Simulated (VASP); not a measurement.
# Ta2Si (Fm-3m) in VASP: notebook

The runs below take Ta2Si through single point, relaxation of cell and atoms, with PBE.

Program: VASP 6.6.1. These are calculated values, not measurements. Logs are shortened: lines on timing, memory, paths and dates and some standing lists are left out, and cuts for length are marked.

### 1 The cell of the first run

Symmetry: Fm-3m, No. 225, cubic system. The conventional cell has a = 6.044 Å, b = 6.044 Å, c = 6.044 Å, α = 90.00°, β = 90.00°, γ = 90.00°. Within 3.5 Å of Ta (site symmetry -43m) lie 4 Si at 2.62 Å and 6 Ta at 3.02 Å. Within 3.5 Å of Si (site symmetry m-3m) lie 8 Ta at 2.62 Å.

### 2 Single point, PBE

INCAR reads:

```
PREC = Accurate
ENCUT = 520
EDIFF = 1E-6
ISMEAR = 0
SIGMA = 0.1
LREAL = F
LASPH = T
NELM = 100
ALGO = Normal
ISIF = 2
LWAVE = F
LCHARG = T
GGA = PE
LELF = T
LVHAR = T
NBANDS = 20
```

KPOINTS reads:

```
Automatic mesh
0
Gamma
  6 6 6
```

POSCAR reads:

```
Ta2Si
1.0
    0.0000000000      3.0221485771      3.0221485771
    3.0221485771      0.0000000000      3.0221485771
    3.0221485771      3.0221485771      0.0000000000
Ta Si
2 1
Direct
    0.2500000000      0.2500000000      0.2500000000
    0.7500000000      0.7500000000      0.7500000000
    0.0000000000      0.0000000000      0.0000000000
```

Potentials or basis: VASP PAW PBE potentials, release 64 (Ta_pv, Si).

Started as:

```sh
$ cat potpaw_PBE.64/Ta_pv/POTCAR potpaw_PBE.64/Si/POTCAR > POTCAR
$ mpirun -np 1 vasp_std > vasp.out
```

OUTCAR:

```text
PREC = Accurate
   ENCUT = 520
   EDIFF = 1E-6
   ISMEAR = 0
   LREAL = F
   LASPH = T
   NELM = 100
   ISIF = 2
   GGA = PE

 ion  position               nearest neighbor table
   1  0.250  0.250  0.250-   3 2.62   3 2.62   3 2.62   3 2.62   2 3.02   2 3.02   2 3.02   2 3.02
                             2 3.02   2 3.02
   2  0.750  0.750  0.750-   3 2.62   3 2.62   3 2.62   3 2.62   1 3.02   1 3.02   1 3.02   1 3.02
                             1 3.02   1 3.02
   3  0.000  0.000  0.000-   2 2.62   2 2.62   2 2.62   1 2.62   2 2.62   1 2.62   1 2.62   1 2.62

  LATTYP: Found a face centered cubic cell.
 ALAT       =     6.0442971542

  Lattice vectors:

 A1 = (   0.0000000000,   3.0221485771,   3.0221485771)
 A2 = (   3.0221485771,   0.0000000000,   3.0221485771)
 A3 = (   3.0221485771,   3.0221485771,   0.0000000000)

Analysis of symmetry for initial positions (statically):
=====================================================================
 Subroutine PRICEL returns:
 Original cell was already a primitive cell.

 Routine SETGRP: Setting up the symmetry group for a
 face centered cubic supercell.

 Subroutine GETGRP returns: Found 48 space group operations
 (whereof 48 operations were pure point group operations)
 out of a pool of 48 trial point group operations.

The static configuration has the point symmetry O_h .

Analysis of symmetry for dynamics (positions and initial velocities):
=====================================================================
 Subroutine PRICEL returns:
 Original cell was already a primitive cell.

 Routine SETGRP: Setting up the symmetry group for a
 face centered cubic supercell.

 Subroutine GETGRP returns: Found 48 space group operations
 (whereof 48 operations were pure point group operations)
 out of a pool of 48 trial point group operations.

The dynamic configuration has the point symmetry O_h .

 Subroutine INISYM returns: Found 48 space group operations
 (whereof 48 operations are pure point group operations),
 and found     1 'primitive' translations

----------------------------------------------------------------------------------------

                                     Primitive cell

  volume of cell :      55.2049

  direct lattice vectors                    reciprocal lattice vectors
     0.000000000  3.022148577  3.022148577    -0.165445208  0.165445208  0.165445208
     3.022148577  0.000000000  3.022148577     0.165445208 -0.165445208  0.165445208
     3.022148577  3.022148577  0.000000000     0.165445208  0.165445208 -0.165445208

  length of vectors
     4.273963505  4.273963505  4.273963505     0.286559506  0.286559506  0.286559506

  position of ions in fractional coordinates (direct lattice)
     0.250000000  0.250000000  0.250000000
     0.750000000  0.750000000  0.750000000
     0.000000000  0.000000000  0.000000000

  ion indices of the primitive-cell ions
   primitive index   ion index
                 1           1
                 2           2
                 3           3

----------------------------------------------------------------------------------------

 KPOINTS: Automatic mesh

Automatic generation of k-mesh.
 Grid dimensions read from file:
 generate k-points for:    6    6    6

 Generating k-lattice:

  Cartesian coordinates                     Fractional coordinates (reciprocal lattice)
    -0.027574201  0.027574201  0.027574201     0.166666667  0.000000000  0.000000000
     0.027574201 -0.027574201  0.027574201     0.000000000  0.166666667  0.000000000
     0.027574201  0.027574201 -0.027574201     0.000000000  0.000000000  0.166666667

  Length of vectors
     0.047759918  0.047759918  0.047759918

  Shift w.r.t. Gamma in fractional coordinates (k-lattice)
     0.000000000  0.000000000  0.000000000

 Subroutine IBZKPT returns following result:
 ===========================================

 Found     16 irreducible k-points:

 Following reciprocal coordinates:
            Coordinates               Weight
  0.000000  0.000000  0.000000      1.000000
  0.166667  0.000000  0.000000      8.000000
  0.333333  0.000000  0.000000      8.000000
  0.500000  0.000000  0.000000      4.000000
  0.166667  0.166667  0.000000      6.000000
  0.333333  0.166667  0.000000     24.000000
[... 8 lines left out ...]
 -0.333333  0.333333  0.166667     24.000000
 -0.333333  0.500000  0.166667     12.000000
   k-points           NKPTS =     16   k-points in BZ     NKDIM =     16   number of bands    NBANDS=     20
   number of dos      NEDOS =    301   number of ions     NIONS =      3
   total plane-waves  NPLWV =  32768
   dimension x,y,z NGX =    32 NGY =   32 NGZ =   32
   dimension x,y,z NGXF=    64 NGYF=   64 NGZF=   64
   ions per type =               2   1
   NGX,Y,Z   is equivalent  to a cutoff of  12.45, 12.45, 12.45 a.u.
   NGXF,Y,Z  is equivalent  to a cutoff of  24.89, 24.89, 24.89 a.u.
 SYSTEM =  unknown system
   PREC   = accura    normal or accurate (medium, high low for compatibility)
   ISTART =      0    job   : 0-new  1-cont  2-samecut
   ICHARG =      2    charge: 1-file 2-atom 10-const
   ISPIN  =      1    spin polarized calculation?
   LNONCOLLINEAR =      F non collinear calculations
   LSORBIT =      F    spin-orbit coupling
   LASPH  =      T    aspherical Exc in radial PAW
   ENCUT  =  520.0 eV  38.22 Ry    6.18 a.u.   7.95  7.95  7.95*2*pi/ulx,y,z
   NELM   =    100;   NELMIN=  2; NELMDL= -5     # of ELM steps
   EDIFF  = 0.1E-05   stopping-criterion for ELM
   LREAL  =      F    real-space projection
   EDIFFG = 0.1E-04   stopping-criterion for IOM
   NSW    =      0    number of steps for IOM
   IBRION =     -1    ionic relax: 0-MD 1-quasi-New 2-CG
   NFREE  =      0    steps in history (QN), initial steepest desc. (CG)
   ISIF   =      2    stress and relaxation
   ISYM   =      2    0-nonsym 1-usesym 2-fastsym
   POTIM  = 0.5000    time-step for ionic-motion
   TEBEG  =    0.0;   TEEND  =   0.0 temperature during run
   PSTRESS=    0.0 pullay stress
   NELECT =      26.0000    total number of electrons
   NUPDOWN=      -1.0000    fix difference up-down
   EMIN   =  10.00;   EMAX   =-10.00  energy-range for DOS
   EFERMI =   0.00;   METHOD = LEGACY
   ISMEAR =     0;   SIGMA  =   0.10  broadening in eV -4-tet -1-fermi 0-gaus
   EFERMI_NEDOS =   21; number of points for ismear=-14 and -15
   IALGO  =     38    algorithm
   IMIX   =      4    mixing-type and parameters
     AMIX     =   0.40;   BMIX     =  1.00
     AMIX_MAG =   1.60;   BMIX_MAG =  1.00
  volume/ion in A,a.u.               =      18.40       124.18
  Fermi-wavevector in a.u.,A,eV,Ry     =   1.273719  2.406979 22.073533  1.622359
  Thomas-Fermi vector in A             =   2.406526
   LORBIT       =      0    0 simple, 1 ext, 2 COOP (PROOUT), +10 PAW based schemes
   GGA     = PE    functional components
   LHFCALC =     F    Hartree Fock is set to
   AEXX    =    0.0000 exact exchange contribution
   IVDW    =     0    specifies the selected vdW correction
   LEPSILON=     F    determine dielectric tensor
   LRPA    =     F    only Hartree local field effects (RPA)
 non-spin polarized calculation
 Gauss-broadening in eV      SIGMA  =   0.10
  energy-cutoff  :      520.00
  volume of cell :       55.20
 maximum number of plane-waves:      1524
   NGX = 15   NGY = 15   NGZ = 15

 number of electron      25.9999998 magnetization

 Free energy of the ion-electron system (eV)
  ---------------------------------------------------
  ext. energy  EPLUGINS =         0.00000000
  ---------------------------------------------------
  free energy    TOTEN  =       -28.80832369 eV

  energy without entropy =      -28.79018636  energy(sigma->0) =      -28.79925502

 E-fermi :   6.3711     XC(G=0): -11.6048

 val. band max:        6.3547645354   @ k =   0.5000   0.0000   0.0000
 cond. band min:       6.4474432433   @ k =   0.5000   0.3333   0.1667
 fundamental gap:      0.0926787079
 Fermi energy:         6.3711234049

 k-point     1 :       0.0000    0.0000    0.0000
  band No.  band energies     occupation
      1     -28.4427      2.00000
      2     -28.4427      2.00000
      3     -28.4427      2.00000
      4     -28.0678      2.00000
      5     -28.0678      2.00000
      6     -28.0678      2.00000
[... 12 lines left out ...]
     19      11.9838      0.00000
     20      12.0886      0.00000

 k-point     2 :       0.1667    0.0000    0.0000
  band No.  band energies     occupation
      1     -28.4238      2.00000
      2     -28.4194      2.00000
      3     -28.4194      2.00000
      4     -28.1008      2.00000
      5     -28.0949      2.00000
      6     -28.0949      2.00000
[... 12 lines left out ...]
     19      10.0988      0.00000
     20      12.9757      0.00000

 k-point     3 :       0.3333    0.0000    0.0000
  band No.  band energies     occupation
      1     -28.3687      2.00000
      2     -28.3547      2.00000
      3     -28.3547      2.00000
      4     -28.1838      2.00000
      5     -28.1673      2.00000
      6     -28.1673      2.00000
[... 12 lines left out ...]
     19      11.3581      0.00000
     20      13.5105      0.00000

 k-point     4 :       0.5000    0.0000    0.0000
  band No.  band energies     occupation
      1     -28.2911      2.00000
      2     -28.2754      2.00000
      3     -28.2659      2.00000
      4     -28.2659      2.00000
      5     -28.2599      2.00000
      6     -28.2599      2.00000
[... 245 lines left out ...]
 k-point    15 :      -0.3333    0.3333    0.1667
  band No.  band energies     occupation
      1     -28.5097      2.00000
      2     -28.4984      2.00000
      3     -28.2687      2.00000
      4     -28.2684      2.00000
      5     -28.0386      2.00000
      6     -28.0338      2.00000
[... 12 lines left out ...]
     19      11.8417      0.00000
     20      11.8913      0.00000

 k-point    16 :      -0.3333    0.5000    0.1667
  band No.  band energies     occupation
      1     -28.5585      2.00000
      2     -28.5219      2.00000
      3     -28.3877      2.00000
      4     -28.1464      2.00000
      5     -28.0114      2.00000
      6     -27.9891      2.00000
[... 12 lines left out ...]
     19      11.7895      0.00000
     20      11.8124      0.00000

------------------------ aborting loop because EDIFF is reached ----------------------------------------

  FORCE on cell =-STRESS in cart. coord.  units (eV):
  Direction    XX          YY          ZZ          XY          YZ          ZX
  --------------------------------------------------------------------------------------
  -------------------------------------------------------------------------------------
  Total        0.1212398      0.1212398      0.1212398      0.0000000      0.0000000     -0.0000000
  in kB        3.5186683      3.5186683      3.5186683      0.0000000      0.0000000     -0.0000000
  external PRESSURE =       3.5186683 kB  Pullay stress =       0.0000000 kB

 VOLUME and BASIS-vectors are now :
 -----------------------------------------------------------------------------
  energy-cutoff  :      520.00
  volume of cell :       55.20
      direct lattice vectors                 reciprocal lattice vectors
     0.000000000  3.022148577  3.022148577    -0.165445208  0.165445208  0.165445208
     3.022148577  0.000000000  3.022148577     0.165445208 -0.165445208  0.165445208
     3.022148577  3.022148577  0.000000000     0.165445208  0.165445208 -0.165445208

 POSITION                                       TOTAL-FORCE (eV/Angst)
 -----------------------------------------------------------------------------------
      1.51107      1.51107      1.51107         0.000000      0.000000     -0.000000
      4.53322      4.53322      4.53322        -0.000000     -0.000000      0.000000
      0.00000      0.00000      0.00000         0.000000     -0.000000      0.000000
 -----------------------------------------------------------------------------------
    total drift:                               -0.000000     -0.000000      0.000000

  FREE ENERGIE OF THE ION-ELECTRON SYSTEM (eV)
  ---------------------------------------------------
  free  energy   TOTEN  =       -28.8083236875 eV

  energy  without entropy=      -28.7901863580  energy(sigma->0) =      -28.79925502
```

Wall time 24 s (1 thread of Intel Xeon 8259CL, shared host); peak memory 0.18 GiB.

What came out:

```
Free energy            : -28.8083 eV
Pressure               : 0.4 GPa
Band gap on the k mesh : zero (bands 13 and 14 overlap by 2.03 eV)
```

Levels at points of the mesh, in eV from the Fermi level:
```tsv
k point	band 11	band 12	band 13	band 14	band 15	band 16
(0.00, 0.00, 0.00)	-2.91	-2.91	1.72	3.06	3.06	3.06
(0.50, 0.00, 0.00)	-1.01	-1.01	-0.19	-0.02	0.39	0.39
(0.50, 0.50, 0.00)	-2.20	-2.20	-1.87	0.91	0.91	1.52
```

Caveat: spin-orbit coupling is left out, which moves the levels of the heavy elements.

### 3 Relaxation of cell and atoms, PBE

This run uses another cell than the first one, of 15.89 Å³/atom.

INCAR reads:

```
  PREC = Accurate
  ENCUT = 600
  EDIFF = 1E-6
  ISMEAR = 0
  SIGMA = 0.1
  LREAL = False
  LASPH = True
  NELM = 80
  ALGO = Fast
  ISIF = 3
  LWAVE = False
  LCHARG = False
  GGA = PE
  IBRION = 2
  NSW = 90
  EDIFFG = -0.04
```

KPOINTS is that of step 2.

POSCAR reads:

```
Ta2Si
1.0
    0.0000000000      2.8776833460      2.8776833460
    2.8776833460      0.0000000000      2.8776833460
    2.8776833460      2.8776833460      0.0000000000
Ta Si
2 1
Direct
    0.2500000000      0.2500000000      0.2500000000
    0.7500000000      0.7500000000      0.7500000000
    0.0000000000      0.0000000000      0.0000000000
```

Potentials or basis: VASP PAW PBE potentials, release 64 (Ta_pv, Si).

Started as:

```sh
$ cat potpaw_PBE.64/Ta_pv/POTCAR potpaw_PBE.64/Si/POTCAR > POTCAR
$ mpirun -np 1 vasp_std > vasp.out
```

Wall time 4 min (1 thread of Intel Xeon 8259CL, shared host); peak memory 0.22 GiB.

Results (log left out):

```yaml
Free_energy: -28.8076 eV
Relaxed_volume: 18.42 Å³/atom
Relaxed_cell: a = 4.275 Å, b = 4.275 Å, c = 4.275 Å, α = 60.00°, β = 60.00°, γ = 60.00°
Space_group_after_relaxing_to_0.1_Å: Fm-3m (No. 225)
Energy_gained_by_relaxing: 240.7 meV/atom
Ionic_steps: 5
Pressure_after_relaxing: 0.2 GPa
Band_gap_on_the_k_mesh: zero (bands 13 and 14 overlap by 2.03 eV)
```

The path:
| step | energy change (eV) | largest force (eV/Å) | pressure (GPa) | volume (Å³) |
| --- | --- | --- | --- | --- |
| 1 | 0.0000 | 0.0000 | 33.84 | 47.66 |
| 2 | 1.4554 | 0.0000 | -27.53 | 74.76 |
| 3 | -0.7167 | 0.0000 | -2.30 | 56.08 |
| 4 | -0.7221 | 0.0000 | -0.35 | 55.43 |
| 5 | -0.7222 | 0.0000 | 0.22 | 55.26 |

Final structure:
```xyz
3
Lattice="0.0000 3.0232 3.0232 3.0232 0.0000 3.0232 3.0232 3.0232 0.0000" Properties=species:S:1:pos:R:3 pbc="T T T"
Ta    1.5116    1.5116    1.5116
Ta    4.5348    4.5348    4.5348
Si    0.0000    0.0000    0.0000
```

Levels at points of the mesh, in eV from the Fermi level:
| k point | band 11 | band 12 | band 13 | band 14 | band 15 | band 16 |
| --- | --- | --- | --- | --- | --- | --- |
| (0.00, 0.00, 0.00) | -2.90 | -2.90 | 1.72 | 3.05 | 3.05 | 3.05 |
| (0.50, 0.00, 0.00) | -1.01 | -1.01 | -0.19 | -0.02 | 0.39 | 0.39 |
| (0.50, 0.50, 0.00) | -2.20 | -2.20 | -1.87 | 0.91 | 0.91 | 1.52 |

Caveat: the volume moved by over 15 % at a fixed basis, so the end points are rough; spin-orbit coupling is left out, which moves the levels of the heavy elements.
